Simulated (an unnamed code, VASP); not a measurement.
**Ge2Sb2Te5 in VASP and in the unnamed code**

The input INCAR:

```
SYSTEM = Ge2Sb2Te5
PREC     = Accurate       ! precision mode
ENCUT    = 520            ! plane-wave cutoff, eV
EDIFF    = 1E-6           ! SCF threshold, eV
ISMEAR   = 0              ! smearing method
SIGMA    = 0.15           ! smearing width, eV
LREAL    = .FALSE.        ! projectors in reciprocal space
LASPH    = .TRUE.         ! aspherical terms in the spheres
NELM     = 60             ! most SCF steps
ALGO     = Fast           ! electronic algorithm
ISIF     = 2              ! what is computed and relaxed
LWAVE    = .FALSE.        ! write WAVECAR
LCHARG   = .FALSE.        ! write CHGCAR
GGA      = PE             ! functional
NBANDS   = 44             ! bands
```

File KPOINTS:

```
Automatic mesh
0
G
  11 11 3
  0 0 0
```

POSCAR

```
Ge2Sb2Te5
1.0
   -4.2638280272      0.0000000000      0.0000000000
   -2.1319140136     -3.6925833890      0.0000000000
   -4.2640412186     -2.4618453454     18.0657398959
Ge Sb Te
2 2 5
Direct
   -0.3284712053     -0.3284712053      0.4926821739
    0.4476271653      0.4476271653      0.8285178261
    0.1514170802      0.1514170802      0.2728607367
    0.6344388798      0.6344388798      0.0483392633
    0.8929279800      0.8929279800      0.1606000000
   -0.3011451965     -0.3011451965      0.9516702113
    0.4203011565      0.4203011565      0.3695297887
   -0.0473550423     -0.0473550423      0.5710040133
    0.1665110023      0.1665110023      0.7501959867
```

Input for the unnamed code:

```yaml
crystal:
  lattice:
    - [-4.2638280272, 0.0, 0.0]
    - [-2.1319140136, -3.692583389, 0.0]
    - [-4.2640412186, -2.4618453454, 18.0657398959]
  atoms:
    - { symbol: Ge, position: [-0.3284712053, -0.3284712053, 0.4926821739] }
    - { symbol: Ge, position: [0.4476271653, 0.4476271653, 0.8285178261] }
    - { symbol: Sb, position: [0.1514170802, 0.1514170802, 0.2728607367] }
    - { symbol: Sb, position: [0.6344388798, 0.6344388798, 0.0483392633] }
    - { symbol: Te, position: [0.89292798, 0.89292798, 0.1606] }
    - { symbol: Te, position: [-0.3011451965, -0.3011451965, 0.9516702113] }
    - { symbol: Te, position: [0.4203011565, 0.4203011565, 0.3695297887] }
    - { symbol: Te, position: [-0.0473550423, -0.0473550423, 0.5710040133] }
    - { symbol: Te, position: [0.1665110023, 0.1665110023, 0.7501959867] }
basis:
  ecutwfc: 420
kpoints:
  mp_grid: { grid: [11, 11, 3] }
hamiltonian:
  xc: pbe
scf:
  occupations: { method: gaussian, width: 0.15 }
output:
  forces: true
  stress: true
  eigenvalues: true
```

Alike in both runs: task single point; functional PBE; k mesh 11 × 11 × 3; occupations gaussian, width 0.15 eV; no spin polarisation.

|  | VASP | unnamed code |
| --- | --- | --- |
| version | VASP 6.6.1 | unnamed code |
| potentials or method | VASP PAW PBE potentials, release 64 (Ge_d, Sb, Te) | scalar-relativistic, plane waves, PAW |
| plane-wave cutoff (eV) | 520 | 420 |
| valence electrons in the cell | 68 | 138 |

The unnamed code gave:

| Quantity | Value |
| --- | --- |
| gap on the k mesh at the Fermi level (eV) | none |
| pressure (GPa) | 22.0 |
| traceless stress, the component that is largest in VASP (GPa) | 42.59 |
| rms of the force components (eV/Å) | 17.518 |

Q: What did VASP give for the same quantities?

A: gap on the k mesh at the Fermi level (eV): none; pressure (GPa): 22.3; traceless stress, the component that is largest in VASP (GPa): 43.53; rms of the force components (eV/Å): 17.902.

Atom by atom the forces differ by 0.385 eV/Å (rms over components). A gap of «none» marks a metal or a gap that the smearing closes. VASP's potentials hold 68 valence electrons a cell and the unnamed code's 138, so a difference there can come from the potentials and not from the codes.

Neither program's run includes spin-orbit coupling.

Time and hardware:

|  | VASP | unnamed code |
| --- | --- | --- |
| wall time | not given | 121 s |
| run on | 1 core | 2 threads |
| processor | virtual AMD Turin | Arm Neoverse V2 |
| launch command | `mpirun -np 1 vasp_std > vasp.out` | `dft run input.yaml --threads 2 --pin off --max-ram 5120MiB --backend cpu --events-out ev --progress --plain --runs-dir out` |

Each time is that of a single run on a shared host, so it is rough. A run may also have computed things that aren't shown. The unnamed code was a development build.
